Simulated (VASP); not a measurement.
## SnPb2Se3: single point with PBE

Crystal: SnPb2Se3.

```
Sn Pb Se
1.0
     6.48898   -6.16116    0.00000
     6.48898    6.16116    0.00000
     0.00000    0.00000    4.42272
Sn Pb Se
2 4 6
Direct
  0.13291 0.86709 0.25000
  0.86709 0.13291 0.75000
  0.80190 0.53542 0.25000
  0.46458 0.19810 0.25000
  0.53542 0.80190 0.75000
  0.19810 0.46458 0.75000
  0.02588 0.30012 0.25000
  0.69988 0.97412 0.25000
  0.35640 0.64360 0.25000
  0.30012 0.02588 0.75000
  0.97412 0.69988 0.75000
  0.64360 0.35640 0.75000
```

```
Program             : VASP 6.6.1
Task                : single point
Functional          : PBE
Potentials or basis : VASP PAW PBE potentials, release 64 (Sn_d, Pb_d, Se)
Cutoff              : 520 eV
k mesh              : 4 × 4 × 6
Occupations         : gaussian, width 0.02 eV
Spin                : no spin polarisation
```

* Pressure: 0.0 GPa
* Largest force: 0.012 eV/Å
* Band gap on the k mesh: 0.83 eV (least direct gap 0.99 eV)

Forces in eV/Å, atoms in the order of the input:
```
Sn   0.000  0.012  0.000
Sn   0.000 -0.012  0.000
Pb   0.003  0.003  0.000
Pb  -0.003  0.003  0.000
Pb   0.003 -0.003  0.000
Pb  -0.003 -0.003  0.000
Se   0.000 -0.005  0.000
Se   0.000 -0.005  0.000
Se   0.000 -0.009  0.000
Se   0.000  0.005  0.000
Se   0.000  0.005  0.000
Se   0.000  0.009  0.000
```

Levels at points of the mesh, in eV from the valence-band top:
```
           k point  band 57  band 58  band 59  band 60  band 61  band 62  band 63  band 64
(0.00, 0.00, 0.00)    -0.73    -0.59    -0.56    -0.27     1.04     1.13     1.53     1.77
(0.50, 0.00, 0.00)    -0.67    -0.63    -0.42    -0.23     1.30     1.44     1.65     2.42
(0.50, 0.50, 0.00)    -0.79    -0.72    -0.40    -0.17     0.91     1.10     1.33     2.46
(0.00, 0.00, 0.50)    -1.17    -1.17    -0.12    -0.12     1.25     1.25     2.05     2.05
(0.50, 0.00, 0.50)    -1.06    -1.06    -0.77    -0.77     2.14     2.14     2.19     2.19
(0.50, 0.50, 0.50)    -1.26    -1.26    -0.51    -0.51     1.21     1.21     2.47     2.47
```

It took 19 min on 1 thread of Intel Xeon 8481C, on a shared host, peak memory 0.79 GiB.

Caveat: spin-orbit coupling is left out, which moves the levels of the heavy elements. A k mesh can miss the band edges.
